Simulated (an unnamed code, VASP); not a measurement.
BaTe: VASP beside the unnamed code

File POSCAR:

```
BaTe
1.0
    0.0000000000      3.4100000000      3.4100000000
    3.4100000000      0.0000000000      3.4100000000
    3.4100000000      3.4100000000      0.0000000000
Ba Te
1 1
Direct
    0.0000000000      0.0000000000      0.0000000000
    0.5219941349      0.4780058651      0.5219941349
```

The input INCAR.step1:

```
SYSTEM = BaTe
PREC     = Accurate       ! precision mode
ENCUT    = 520            ! plane-wave cutoff, eV
ISMEAR   = 0              ! smearing method
SIGMA    = 0.05           ! smearing width, eV
LREAL    = .FALSE.        ! projectors in reciprocal space
LASPH    = .TRUE.         ! aspherical terms in the spheres
NELM     = 100            ! most SCF steps
NBANDS   = 15             ! bands
GGA      = PE             ! functional
ALGO     = Normal         ! electronic algorithm
EDIFF    = 1E-4           ! SCF threshold, eV
LWAVE    = .TRUE.         ! write WAVECAR
LCHARG   = .FALSE.        ! write CHGCAR
```

Contents of INCAR.step2:

```
SYSTEM = BaTe
PREC     = Accurate       ! precision mode
ENCUT    = 520            ! plane-wave cutoff, eV
EDIFF    = 1E-6           ! SCF threshold, eV
ISMEAR   = 0              ! smearing method
SIGMA    = 0.05           ! smearing width, eV
LREAL    = .FALSE.        ! projectors in reciprocal space
LASPH    = .TRUE.         ! aspherical terms in the spheres
NELM     = 100            ! most SCF steps
ALGO     = Normal         ! electronic algorithm
ISIF     = 2              ! what is computed and relaxed
LWAVE    = .FALSE.        ! write WAVECAR
LCHARG   = .FALSE.        ! write CHGCAR
METAGGA  = R2SCAN         ! meta-GGA
LMIXTAU  = .TRUE.       
NBANDS   = 15             ! bands
ISTART   = 1
```

The input KPOINTS:

```
regular mesh
0
G
  8 8 8
  0 0 0
```

Input for the unnamed code:

```yaml
crystal:
  lattice:
    - [0.0, 3.41, 3.41]
    - [3.41, 0.0, 3.41]
    - [3.41, 3.41, 0.0]
  atoms:
    - { symbol: Ba, position: [0.0, 0.0, 0.0] }
    - { symbol: Te, position: [0.5219941349, 0.4780058651, 0.5219941349] }
basis:
  ecutwfc: 500
kpoints:
  mp_grid: { grid: [8, 8, 8] }
hamiltonian:
  xc: r2scan
scf:
  occupations: { method: gaussian, width: 0.05 }
output:
  forces: true
  stress: true
  eigenvalues: true
```

Change from the starting cell: all Te atoms moved +0.150 Å, as atom 2 along Cartesian [0 1 0].

Alike in both runs: task single point; functional r2SCAN; k mesh 8 × 8 × 8; occupations gaussian, width 0.05 eV; no spin polarisation.

```csv
,VASP,unnamed code
version,VASP 6.6.1,unnamed code
potentials or method,"VASP PAW PBE potentials, release 64 (Ba_sv, Te)","scalar-relativistic, plane waves, PAW"
plane-wave cutoff (eV),520,500
valence electrons in the cell,16,26
```

The unnamed code gave:

```
gap on the k mesh at the Fermi level (eV)                     : 1.81
least direct gap on the mesh (eV)                             : 2.13
pressure (GPa)                                                : 4.3
traceless stress, the component that is largest in VASP (GPa) : 0.69
rms of the force components (eV/Å)                            : 0.294
```

Problem. Which values does VASP return?

Solution. gap on the k mesh at the Fermi level (eV): 1.72; least direct gap on the mesh (eV): 2.07; pressure (GPa): 4.7; traceless stress, the component that is largest in VASP (GPa): 0.72; rms of the force components (eV/Å): 0.307.

VASP's potentials were made for PBE, not for r2SCAN. Atom by atom the forces differ by 0.013 eV/Å (rms over components). VASP's potentials hold 16 valence electrons a cell and the unnamed code's 26, so a difference there can come from the potentials and not from the codes.

Spin-orbit coupling is off throughout.
